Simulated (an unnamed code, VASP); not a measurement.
**One calculation of TaZn2B3, two programs**

```
Ta Zn B
1.0
     3.01334    0.00000    0.00000
     0.00000    3.01334    0.00000
     0.00000    0.00000    7.25614
Ta Zn B
1 2 3
Cartesian
  0.0000 0.0000 0.0000
  0.0000 0.0000 2.5068
  0.0000 0.0000 4.7493
  1.5067 1.5067 1.7280
  1.5067 1.5067 3.6281
  1.5067 1.5067 5.5281
```

Change from the starting cell: species swapped into the Al3Ni2Pt type (P4/mmm, No. 123).

Alike in both runs: functional PBE; k mesh 12 × 12 × 6; occupations gaussian, width 0.1 eV; no spin polarisation.

The unnamed code relaxed the structure, and its values are those at the end. VASP's run is a single point on that final structure, the one shown.

|  | VASP | unnamed code |
| --- | --- | --- |
| version | VASP 6.6.1 | unnamed code |
| potentials or method | VASP PAW PBE potentials, release 64 (Ta_pv, Zn, B) | scalar-relativistic, plane waves, PAW |
| plane-wave cutoff (eV) | 520 | 420 |
| valence electrons in the cell | 44 | 46 |

The unnamed code gave:

* gap on the k mesh at the Fermi level (eV): none
* pressure (GPa): 0.0
* rms of the force components (eV/Å): 0.000

Which values does VASP return?

gap on the k mesh at the Fermi level (eV): none; pressure (GPa): 0.5; rms of the force components (eV/Å): 0.012.

A gap of «none» marks a metal or a gap that the smearing closes. The functional is the same, so the differences come from potentials, cutoffs and numerics. VASP's potentials hold 44 valence electrons a cell and the unnamed code's 46, so a difference there can come from the potentials and not from the codes.

Spin-orbit coupling is off throughout.

How long it took:

|  | unnamed code | VASP |
| --- | --- | --- |
| wall time | 140 s | not given |
| run on | 1 thread | 1 core |
| processor | Arm Neoverse V1 | virtual AMD Turin |
| launch command | `dft run input.yaml --threads 1 --pin off --max-ram 2560MiB --backend cpu --events-out ev --progress --plain --runs-dir out` | `mpirun -np 1 vasp_std > vasp.out` |

Each time is that of a single run on a shared host, so it is rough. The unnamed code's time covers its whole relaxation, of 8 steps. The unnamed code was a development build.
